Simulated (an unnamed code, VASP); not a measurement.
## Rh: VASP beside the unnamed code

```
Rh
1.0
     4.81670    0.00000    0.00000
     0.00000    4.81670    0.00000
     0.00000    0.00000    4.81670
Rh
8
Direct
  0.50000 0.50000 0.50000
  0.00000 0.00000 0.00000
  0.25000 0.00000 0.50000
  0.50000 0.25000 0.00000
  0.50000 0.75000 0.00000
  0.75000 0.00000 0.50000
  0.00000 0.50000 0.75000
  0.00000 0.50000 0.25000
```

Alike in both runs: task single point; functional r2SCAN; k mesh 4 × 4 × 4; occupations gaussian, width 0.1 eV; no spin polarisation.

|  | VASP | unnamed code |
| --- | --- | --- |
| version | VASP 6.6.1 | unnamed code |
| potentials or method | VASP PAW PBE potentials, release 64 (Rh_sv_GW) | scalar-relativistic, plane waves, PAW |
| plane-wave cutoff (eV) | 680 | 500 |
| valence electrons in the cell | 136 | 136 |

|  | VASP | unnamed code | unnamed code less VASP |
| --- | --- | --- | --- |
| gap on the k mesh at the Fermi level (eV) | none | none | - |
| pressure (GPa) | 4.4 | 4.2 | -0.19 |

VASP's potentials were made for PBE, not for r2SCAN. A gap of «none» marks a metal or a gap that the smearing closes.
